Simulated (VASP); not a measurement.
# Si2Mo (I4/mmm) in VASP: settings compared

Si2Mo is run at these levels: LDA, r2SCAN+D3(BJ); tasks: relaxation of cell and atoms, single point.

All numbers are computed with VASP 6.6.1; they aren't measurements. Logs are shortened: lines on timing, memory, paths and dates and some standing lists are left out, and cuts for length are marked.

## 1. The cell of the first run

The structure is tetragonal, space group I4/mmm (No. 139). The conventional cell has a = 3.200 Å, b = 3.200 Å, c = 7.861 Å, α = 90.00°, β = 90.00°, γ = 90.00°. Mo (site symmetry 4/mmm) has 10 Si at 2.62 Å and 4 Mo at 3.20 Å within 3.5 Å. Si (site symmetry 4mm) has 9 Si at 2.61 to 3.20 Å and 5 Mo at 2.62 Å within 3.4 Å.

## 2. Relaxation of cell and atoms, LDA

Contents of INCAR:

```
SYSTEM = Si2Mo
PREC = Accurate
ENCUT = 600
EDIFF = 1E-6
ISMEAR = -1
SIGMA = 0.05
LREAL = .FALSE.
LASPH = .TRUE.
NELM = 100
ALGO = Normal
ISIF = 3
LWAVE = .FALSE.
LCHARG = .FALSE.
IBRION = 2
NSW = 60
EDIFFG = -0.01
```

Contents of KPOINTS:

```
Automatic mesh
0
G
  12 12 12
  0 0 0
```

Contents of POSCAR:

```
Si2Mo
1.0
   -1.6000000000      1.6000000000      3.9305000000
    1.6000000000     -1.6000000000      3.9305000000
    1.6000000000      1.6000000000     -3.9305000000
Mo Si
1 2
Direct
    0.0000000000      0.0000000000      0.0000000000
    0.6670000000      0.6670000000      0.0000000000
    0.3330000000      0.3330000000      0.0000000000
```

Potentials or basis: VASP PAW LDA potentials, release 64 (Mo_sv, Si).

Run with:

```bash
$ cat potpaw_LDA.64/Mo_sv/POTCAR potpaw_LDA.64/Si/POTCAR > POTCAR
$ mpirun -np 1 vasp_std > vasp.out
```

OUTCAR:

```text
SYSTEM = Si2Mo
   PREC = Accurate
   ENCUT = 600
   EDIFF = 1E-6
   ISMEAR = -1
   LREAL = .FALSE.
   LASPH = .TRUE.
   NELM = 100
   ISIF = 3
   IBRION = 2
   NSW = 60
   EDIFFG = -0.01

 ion  position               nearest neighbor table
   1  0.000  0.000  0.000-   2 2.62   3 2.62   2 2.62   3 2.62   2 2.62   3 2.62   3 2.62   2 2.62
                             2 2.62   3 2.62
   2  0.667  0.667  0.000-   3 2.61   3 2.61   3 2.61   3 2.61   1 2.62   1 2.62   1 2.62   1 2.62
                             1 2.62   3 2.63
   3  0.333  0.333  0.000-   2 2.61   2 2.61   2 2.61   2 2.61   1 2.62   1 2.62   1 2.62   1 2.62
                             1 2.62   2 2.63

  LATTYP: Found a body centered tetragonal cell.
 ALAT       =     3.2000000000
 C/A-ratio  =     2.4565625000

  Lattice vectors:

 A1 = (  -1.6000000000,   1.6000000000,   3.9305000000)
 A2 = (   1.6000000000,  -1.6000000000,   3.9305000000)
 A3 = (   1.6000000000,   1.6000000000,  -3.9305000000)

Analysis of symmetry for initial positions (statically):
=====================================================================
 Subroutine PRICEL returns:
 Original cell was already a primitive cell.

 Routine SETGRP: Setting up the symmetry group for a
 body centered tetragonal supercell.

 Subroutine GETGRP returns: Found 16 space group operations
 (whereof 16 operations were pure point group operations)
 out of a pool of 16 trial point group operations.

The static configuration has the point symmetry D_4h.

Analysis of symmetry for dynamics (positions and initial velocities):
=====================================================================
 Subroutine PRICEL returns:
 Original cell was already a primitive cell.

 Routine SETGRP: Setting up the symmetry group for a
 body centered tetragonal supercell.

 Subroutine GETGRP returns: Found 16 space group operations
 (whereof 16 operations were pure point group operations)
 out of a pool of 16 trial point group operations.

The dynamic configuration has the point symmetry D_4h.

 Subroutine INISYM returns: Found 16 space group operations
 (whereof 16 operations are pure point group operations),
 and found     1 'primitive' translations

----------------------------------------------------------------------------------------

                                     Primitive cell

  volume of cell :      40.2483

  direct lattice vectors                    reciprocal lattice vectors
    -1.600000000  1.600000000  3.930500000     0.000000000  0.312500000  0.127210279
     1.600000000 -1.600000000  3.930500000     0.312500000  0.000000000  0.127210279
     1.600000000  1.600000000 -3.930500000     0.312500000  0.312500000  0.000000000

  length of vectors
     4.535287229  4.535287229  4.535287229     0.337399918  0.337399918  0.441941738

  position of ions in fractional coordinates (direct lattice)
     0.000000000  0.000000000  0.000000000
     0.667000000  0.667000000  0.000000000
     0.333000000  0.333000000  0.000000000

  ion indices of the primitive-cell ions
   primitive index   ion index
                 1           1
                 2           2
                 3           3

----------------------------------------------------------------------------------------

 KPOINTS: Automatic mesh

Automatic generation of k-mesh.
 Grid dimensions read from file:
 generate k-points for:   12   12   12

 Generating k-lattice:

  Cartesian coordinates                     Fractional coordinates (reciprocal lattice)
     0.000000000  0.026041667  0.010600857     0.083333333  0.000000000 -0.000000000
     0.026041667  0.000000000  0.010600857     0.000000000  0.083333333 -0.000000000
     0.026041667  0.026041667  0.000000000     0.000000000  0.000000000  0.083333333

  Length of vectors
     0.028116660  0.028116660  0.036828478

  Shift w.r.t. Gamma in fractional coordinates (k-lattice)
     0.000000000  0.000000000  0.000000000

 Subroutine IBZKPT returns following result:
 ===========================================

 Found    163 irreducible k-points:

 Following reciprocal coordinates:
            Coordinates               Weight
  0.000000  0.000000  0.000000      1.000000
  0.083333 -0.000000  0.000000      8.000000
  0.166667 -0.000000  0.000000      8.000000
  0.250000 -0.000000  0.000000      8.000000
  0.333333 -0.000000  0.000000      8.000000
  0.416667  0.000000  0.000000      8.000000
[... 16 lines left out ...]
  0.500000  0.166667  0.000000     16.000000
 -0.416667  0.166667  0.000000     16.000000
 [... further k-points ...]
   k-points           NKPTS =    163   k-points in BZ     NKDIM =    163   number of bands    NBANDS=     15
   number of dos      NEDOS =    301   number of ions     NIONS =      3
   total plane-waves  NPLWV =  46656
   dimension x,y,z NGX =    36 NGY =   36 NGZ =   36
   dimension x,y,z NGXF=    72 NGYF=   72 NGZF=   72
   ions per type =               1   2
   NGX,Y,Z   is equivalent  to a cutoff of  13.20, 13.20, 13.20 a.u.
   NGXF,Y,Z  is equivalent  to a cutoff of  26.39, 26.39, 26.39 a.u.
 SYSTEM =  Si2Mo
   PREC   = accura    normal or accurate (medium, high low for compatibility)
   ISTART =      0    job   : 0-new  1-cont  2-samecut
   ICHARG =      2    charge: 1-file 2-atom 10-const
   ISPIN  =      1    spin polarized calculation?
   LNONCOLLINEAR =      F non collinear calculations
   LSORBIT =      F    spin-orbit coupling
   LASPH  =      T    aspherical Exc in radial PAW
   ENCUT  =  600.0 eV  44.10 Ry    6.64 a.u.   9.06  9.06  9.06*2*pi/ulx,y,z
   NELM   =    100;   NELMIN=  2; NELMDL= -5     # of ELM steps
   EDIFF  = 0.1E-05   stopping-criterion for ELM
   LREAL  =      F    real-space projection
   EDIFFG = -.1E-01   stopping-criterion for IOM
   NSW    =     60    number of steps for IOM
   IBRION =      2    ionic relax: 0-MD 1-quasi-New 2-CG
   NFREE  =      1    steps in history (QN), initial steepest desc. (CG)
   ISIF   =      3    stress and relaxation
   ISYM   =      2    0-nonsym 1-usesym 2-fastsym
   POTIM  = 0.5000    time-step for ionic-motion
   TEBEG  =    0.0;   TEEND  =   0.0 temperature during run
   PSTRESS=    0.0 pullay stress
   NELECT =      22.0000    total number of electrons
   NUPDOWN=      -1.0000    fix difference up-down
   EMIN   =  10.00;   EMAX   =-10.00  energy-range for DOS
   EFERMI =   0.00;   METHOD = LEGACY
   ISMEAR =    -1;   SIGMA  =   0.05  broadening in eV -4-tet -1-fermi 0-gaus
   EFERMI_NEDOS =   21; number of points for ismear=-14 and -15
   IALGO  =     38    algorithm
   IMIX   =      4    mixing-type and parameters
     AMIX     =   0.40;   BMIX     =  1.00
     AMIX_MAG =   1.60;   BMIX_MAG =  1.00
  volume/ion in A,a.u.               =      13.42        90.54
  Fermi-wavevector in a.u.,A,eV,Ry     =   1.338546  2.529484 24.377614  1.791704
  Thomas-Fermi vector in A             =   2.467007
   LORBIT       =      0    0 simple, 1 ext, 2 COOP (PROOUT), +10 PAW based schemes
   GGA     = CA    functional components
   LHFCALC =     F    Hartree Fock is set to
   AEXX    =    0.0000 exact exchange contribution
   IVDW    =     0    specifies the selected vdW correction
   LEPSILON=     F    determine dielectric tensor
   LRPA    =     F    only Hartree local field effects (RPA)
 conjugate gradient relaxation of ions
 non-spin polarized calculation
  energy-cutoff  :      600.00
  volume of cell :       40.25
 maximum number of plane-waves:      1362
   NGX = 19   NGY = 19   NGZ = 19

--------------------------------------- Ionic step        1  -------------------------------------------

 number of electron      22.0000000 magnetization

 Free energy of the ion-electron system (eV)
  ---------------------------------------------------
  ext. energy  EPLUGINS =         0.00000000
  ---------------------------------------------------
  free energy    TOTEN  =       -25.79631644 eV

  energy without entropy =      -25.79407520  energy(sigma->0) =      -25.79519582

------------------------ aborting loop because EDIFF is reached ----------------------------------------

  FORCE on cell =-STRESS in cart. coord.  units (eV):
  Direction    XX          YY          ZZ          XY          YZ          ZX
  --------------------------------------------------------------------------------------
  -------------------------------------------------------------------------------------
  Total       -1.2386571     -1.2386571     -1.6988084      0.0000000      0.0000000      0.0000000
  in kB      -49.3076066    -49.3076066    -67.6249901      0.0000000      0.0000000      0.0000000
  external PRESSURE =     -55.4134011 kB  Pullay stress =       0.0000000 kB
[... 207 lines left out ...]
  energy  without entropy=      -25.8176766581  energy(sigma->0) =      -25.81888017

--------------------------------------- Ionic step        7  -------------------------------------------

 number of electron      22.0000000 magnetization

 Free energy of the ion-electron system (eV)
  ---------------------------------------------------
  ext. energy  EPLUGINS =         0.00000000
  ---------------------------------------------------
  free energy    TOTEN  =       -25.82008356 eV

  energy without entropy =      -25.81767358  energy(sigma->0) =      -25.81887857

 E-fermi :  12.5419     XC(G=0): -12.6658

 val. band max:       12.5009056948   @ k =  -0.4167   0.5000   0.3333
 cond. band min:      12.5491024196   @ k =   0.0833  -0.0000   0.0000
 fundamental gap:      0.0481967249
 Fermi energy:        12.5419408799

 k-point     1 :       0.0000    0.0000    0.0000
  band No.  band energies     occupation
      1     -47.7822      2.00000
      2     -22.1434      2.00000
      3     -22.0500      2.00000
      4     -22.0500      2.00000
      5      -0.9876      2.00000
      6       6.0355      2.00000
      7       9.1874      2.00000
      8       9.3600      2.00000
      9       9.8842      2.00000
     10       9.8842      2.00000
     11      12.9375      0.00073
     12      15.7449      0.00000
     13      15.8310      0.00000
     14      16.1316      0.00000
     15      16.1316      0.00000
[... 397 lines left out ...]
 k-point    24 :      -0.4167    0.1667    0.0000
  band No.  band energies     occupation
      1     -47.7572      2.00000
      2     -22.3059      2.00000
      3     -22.1138      2.00000
      4     -22.0929      2.00000
      5       1.9935      2.00000
      6       4.5194      2.00000
      7       7.1209      2.00000
      8       8.5185      2.00000
      9       9.8372      2.00000
     10      10.4256      2.00000
     11      10.6417      2.00000
     12      14.6312      0.00000
     13      14.9177      0.00000
     14      16.3683      0.00000
     15      17.0760      0.00000

 [... further k-points ...]
[... 5 lines left out ...]
  --------------------------------------------------------------------------------------
  -------------------------------------------------------------------------------------
  Total        0.0170281      0.0170281      0.0292783      0.0000000      0.0000000      0.0000000
  in kB        0.6946241      0.6946241      1.1943471      0.0000000      0.0000000      0.0000000
  external PRESSURE =       0.8611985 kB  Pullay stress =       0.0000000 kB
[... 18 lines left out ...]
  FREE ENERGIE OF THE ION-ELECTRON SYSTEM (eV)
  ---------------------------------------------------
  free  energy   TOTEN  =       -25.8200835635 eV

  energy  without entropy=      -25.8176735804  energy(sigma->0) =      -25.81887857

 reached required accuracy - stopping structural energy minimisation
```

Run time: 5.7 min. Hardware: 1 thread of Intel Xeon Platinum 8488C (Sapphire Rapids), shared host; peak memory 0.26 GiB.

Results:

```yaml
Free_energy: -25.8201 eV
Relaxed_volume: 13.09 Å³/atom
Relaxed_cell: a = 4.494 Å, b = 4.494 Å, c = 4.494 Å, α = 138.60°, β = 138.60°, γ = 59.99°
Space_group_after_relaxing_to_0.1_Å: I4/mmm (No. 139)
Energy_gained_by_relaxing: 7.9 meV/atom
Ionic_steps: 7
Pressure_after_relaxing: 0.1 GPa
Largest_force_after_relaxing: 0.006 eV/Å
Band_gap_on_the_k_mesh: zero (bands 11 and 12 overlap by 0.94 eV)
```

Forces on the atoms (eV/Å):
```
Mo   0.000  0.000  0.000
Si   0.000  0.000  0.006
Si   0.000  0.000 -0.006
```

The path:
```tsv
step	energy change (eV)	largest force (eV/Å)	pressure (GPa)	volume (Å³)
1	0.0000	0.3656	-5.54	40.25
2	0.0342	0.1273	11.17	37.60
3	-0.0216	0.1991	0.31	39.21
4	-0.0216	0.1952	0.41	39.18
5	-0.0237	0.0260	0.13	39.26
6	-0.0238	0.0014	0.10	39.27
7	-0.0238	0.0055	0.09	39.28
```

Final structure:
```
Mo Si
1.0
    -1.58840    1.58840    3.89176
     1.58840   -1.58840    3.89176
     1.58840    1.58840   -3.89176
Mo Si
1 2
Cartesian
  0.0000 0.0000 7.7835
  0.0000 0.0000 5.1744
  0.0000 0.0000 2.6091
```

Levels at points of the mesh, in eV from the Fermi level:
| k point | band 9 | band 10 | band 11 | band 12 | band 13 | band 14 |
| --- | --- | --- | --- | --- | --- | --- |
| (0.00, 0.00, 0.00) | -2.66 | -2.66 | 0.40 | 3.20 | 3.29 | 3.59 |
| (0.50, 0.00, 0.00) | -2.65 | -2.63 | -0.51 | 2.32 | 3.15 | 4.23 |
| (0.50, 0.50, 0.00) | -4.49 | -3.13 | -1.15 | 2.37 | 2.82 | 3.24 |
| (0.50, 0.50, 0.50) | -0.59 | -0.59 | -0.44 | -0.44 | 0.54 | 4.80 |

LDA usually gives volumes a few per cent too small. Zero-point motion and thermal expansion aren't in these numbers.

## 3. Single point, r2SCAN+D3(BJ)

This run uses another cell than the first one, of 13.68 Å³/atom.

Contents of POSCAR:

```
Si2Mo
1.0
   -1.6105963353      1.6105963353      3.9565305599
    1.6105963353     -1.6105963353      3.9565305599
    1.6105963353      1.6105963353     -3.9565305599
Mo Si
1 2
Direct
    0.0000000000      0.0000000000      0.0000000000
    0.6670000000      0.6670000000      0.0000000000
    0.3330000000      0.3330000000      0.0000000000
```

Contents of INCAR.step1:

```
SYSTEM = Si2Mo
PREC     = Accurate       ! precision mode
ENCUT    = 520            ! plane-wave cutoff, eV
ISMEAR   = -1             ! smearing method
SIGMA    = 0.05           ! smearing width, eV
LREAL    = .False.        ! projectors in reciprocal space
LASPH    = .True.         ! aspherical terms in the spheres
NELM     = 80             ! most SCF steps
NBANDS   = 18             ! bands
GGA      = PE             ! functional
ALGO     = Normal         ! electronic algorithm
EDIFF    = 1E-4           ! SCF threshold, eV
LWAVE    = .True.         ! write WAVECAR
LCHARG   = .False.        ! write CHGCAR
```

Contents of INCAR.step2:

```
SYSTEM = Si2Mo
PREC     = Accurate       ! precision mode
ENCUT    = 520            ! plane-wave cutoff, eV
EDIFF    = 1E-6           ! SCF threshold, eV
ISMEAR   = -1             ! smearing method
SIGMA    = 0.05           ! smearing width, eV
LREAL    = .False.        ! projectors in reciprocal space
LASPH    = .True.         ! aspherical terms in the spheres
NELM     = 80             ! most SCF steps
ALGO     = Normal         ! electronic algorithm
ISIF     = 2              ! what is computed and relaxed
LWAVE    = .False.        ! write WAVECAR
LCHARG   = .True.         ! write CHGCAR
METAGGA  = R2SCAN         ! meta-GGA
LMIXTAU  = .True.       
IVDW     = 12             ! dispersion correction
VDW_S6   = 1.0          
VDW_S8   = 0.78981345   
VDW_A1   = 0.49484001   
VDW_A2   = 5.73083694   
LELF     = .True.         ! ELF
LVHAR    = .True.       
NBANDS   = 18             ! bands
ISTART   = 1
```

Contents of KPOINTS:

```
regular mesh
0
Gamma
  12 12 12
  0 0 0
```

Potentials or basis: VASP PAW PBE potentials, release 64 (Mo_sv, Si).

Run with:

```bash
$ cat potpaw_PBE.64/Mo_sv/POTCAR potpaw_PBE.64/Si/POTCAR > POTCAR
$ cp INCAR.step1 INCAR
$ mpirun -np 1 vasp_std > vasp.out
$ cp INCAR.step2 INCAR
$ mpirun -np 1 vasp_std > vasp.out
```

Wall time 4.1 min (1 thread of Intel Xeon 6975P-C (Granite Rapids), shared host); peak memory 0.29 GiB.

Results (log left out):

| Quantity | Value |
| --- | --- |
| Free energy | -45.7925 eV |
| Pressure | -8.3 GPa |
| Largest force | 0.384 eV/Å |
| Band gap on the k mesh | zero (bands 11 and 12 overlap by 1.11 eV) |
| Dispersion energy per atom | -0.267 eV |

Forces on the atoms (eV/Å):
```
Mo   0.000  0.000  0.000
Si   0.000  0.000 -0.384
Si   0.000  0.000  0.384
```

Stress tensor (GPa, compression positive):
```
 -7.25   0.00   0.00
  0.00  -7.25   0.00
  0.00   0.00 -10.49
```

Levels at points of the mesh, in eV from the Fermi level:
```csv
k point,band 9,band 10,band 11,band 12,band 13,band 14
"(0.00, 0.00, 0.00)",-2.79,-2.79,0.39,3.24,3.39,3.75
"(0.50, 0.00, 0.00)",-2.65,-2.63,-0.54,2.44,3.13,4.21
"(0.50, 0.50, 0.00)",-4.70,-3.19,-1.31,2.52,2.87,3.14
"(0.50, 0.50, 0.50)",-0.62,-0.62,-0.61,-0.61,0.53,4.86
```

Caveat: the cell stands under tension; the PAW data sets were made with another functional, which shifts forces and pressure a little.

The gap in the log of VASP goes by the Fermi energy; the results here count the filled bands.